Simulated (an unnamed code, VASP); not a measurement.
# One calculation of Ge3Pt, two programs

The input INCAR:

```
ALGO = Normal ; EDIFF = 1E-7
ENCUT = 520 ; GGA = PE
ISIF = 2 ; ISMEAR = 0
LASPH = True ; LCHARG = False
LREAL = False ; LWAVE = False
NBANDS = 34 ; NELM = 100
PREC = Accurate ; SIGMA = 0.1
```

KPOINTS

```
k-points
0
Gamma
  4 4 4
```

POSCAR

```
Ge3Pt
1.0
    4.0433289671      0.0000000000      0.0000000000
    0.0000000000      4.0433289671      0.0000000000
    0.0000000000      0.0000000000      4.0017691887
Ge Pt
3 1
Direct
    0.0000000000      0.5000000000      0.5000000000
    0.5000000000      0.0000000000      0.5000000000
    0.5000000000      0.5000000000      0.0000000000
    0.0000000000      0.0000000000      0.0000000000
```

Input for the unnamed code:

```yaml
crystal:
  lattice:
    - [4.0433289671, 0.0, 0.0]
    - [0.0, 4.0433289671, 0.0]
    - [0.0, 0.0, 4.0017691887]
  atoms:
    - { symbol: Ge, position: [0.0, 0.5, 0.5] }
    - { symbol: Ge, position: [0.5, 0.0, 0.5] }
    - { symbol: Ge, position: [0.5, 0.5, 0.0] }
    - { symbol: Pt, position: [0.0, 0.0, 0.0] }
basis:
  ecutwfc: 420
kpoints:
  mp_grid: { grid: [4, 4, 4] }
hamiltonian:
  xc: pbe
scf:
  occupations: { method: gaussian, width: 0.1 }
  lower_state_search: "off"
output:
  forces: true
  stress: true
  eigenvalues: true
```

Alike in both runs: task single point; functional PBE; k mesh 4 × 4 × 4; occupations gaussian, width 0.1 eV; no spin polarisation.

|  | VASP | unnamed code |
| --- | --- | --- |
| version | VASP 6.6.1 | unnamed code |
| potentials or method | VASP PAW PBE potentials, release 64 (Ge_d, Pt) | scalar-relativistic, plane waves, PAW |
| plane-wave cutoff (eV) | 520 | 420 |
| valence electrons in the cell | 52 | 60 |

The unnamed code gave:

| Property | Result |
| --- | --- |
| gap on the k mesh at the Fermi level (eV) | none |
| pressure (GPa) | 10.2 |
| traceless stress, the component that is largest in VASP (GPa) | 0.14 |

Question: Which values does VASP return?

Answer: gap on the k mesh at the Fermi level (eV): none; pressure (GPa): 10.3; traceless stress, the component that is largest in VASP (GPa): 0.14.

A gap of «none» marks a metal or a gap that the smearing closes. VASP's potentials hold 52 valence electrons a cell and the unnamed code's 60, so a difference there can come from the potentials and not from the codes.

The k mesh is coarse, so the values compare programs but aren't converged. Spin-orbit coupling is off throughout.

Run times:

- unnamed code: 2.3 s of wall time on 1 thread of an Intel Xeon Platinum 8375C (Ice Lake), started by `dft run input.yaml --threads 1 --pin off --max-ram 2560MiB --backend cpu --events-out ev --progress --plain --runs-dir out`.

Each time is that of a single run on a shared host, so it is rough. A run may also have computed things that aren't shown. The unnamed code was a development build.
